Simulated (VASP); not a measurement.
Set up this calculation in VASP 6.6.1, as the native input.

- Task: single point
- Functional: PBEsol
- Potentials or basis: VASP PAW PBE potentials, release 64 (Ta_pv, N, O)
- Cutoff: 520 eV
- k mesh: 4 × 4 × 3
- Occupations: fermi-dirac, width 0.5 eV
- Spin: no spin polarisation
- Dipole correction: no
- Further INCAR settings: ALGO = Normal; EDIFF = 1e-06; NBANDS = 63

The structure of Ta6N6O (a cell with a defect) lies in POSCAR:

```
Ta6N6O
1.0
    5.1873400900     -0.0000000300      0.0000000000
   -2.5936700200      4.4923683100      0.0000000000
    0.0000000000      0.0000000000      5.8095354000
Ta N O
6 6 1
Direct
    0.0000979173      0.0046756746     -0.0105126600
    0.3398462386      0.6587690185      0.2495278582
    0.6603142894      0.3190020064      0.2495440952
    0.0000631819      0.0046511172      0.5095916727
    0.3293949230      0.6671334298      0.7495357098
    0.6707654254      0.3378180094      0.7495428389
    0.4039829474      0.0073544531     -0.0075694142
    0.5962144697      0.6034888213     -0.0076219099
    0.0000879070      0.3883164261     -0.0041866925
    0.4039677438      0.0073448365      0.5066831942
    0.5961529651      0.6034186733      0.5066318479
    0.0000755236      0.3883142886      0.5032810897
    0.0000775502     -0.2520220767      0.2495413041
```

These files were run (other wordings do the same):

INCAR

```
  PREC = Accurate
  ENCUT = 520
  EDIFF = 1E-6
  ISMEAR = -1
  SIGMA = 0.5
  LREAL = False
  LASPH = True
  NELM = 120
  ALGO = Normal
  ISIF = 2
  LWAVE = False
  LCHARG = True
  GGA = PS
  LELF = True
  LVHAR = True
  NBANDS = 63
  GGA_COMPAT = False
```

KPOINTS

```
Automatic mesh
0
Gamma
  4 4 3
```

Potentials or basis: VASP PAW PBE potentials, release 64 (Ta_pv, N, O).

Launch:

```console
$ cat potpaw_PBE.64/Ta_pv/POTCAR potpaw_PBE.64/N/POTCAR potpaw_PBE.64/O/POTCAR > POTCAR
$ mpirun -np 1 vasp_std > vasp.out
```

It gave:

```yaml
Pressure: 14.8 GPa
Largest_force: 0.067 eV/Å
Band_gap_on_the_k_mesh: 0.30 eV
```

Caveat: so wide a smearing shifts energies and pressures; the PAW data sets were made with another functional, which shifts forces and pressure a little; spin-orbit coupling is left out, which moves the levels of the heavy elements.

It took 3.9 min on 1 thread of Oxide Virtual Turin-like Processor (shared host), peak memory 0.33 GiB.
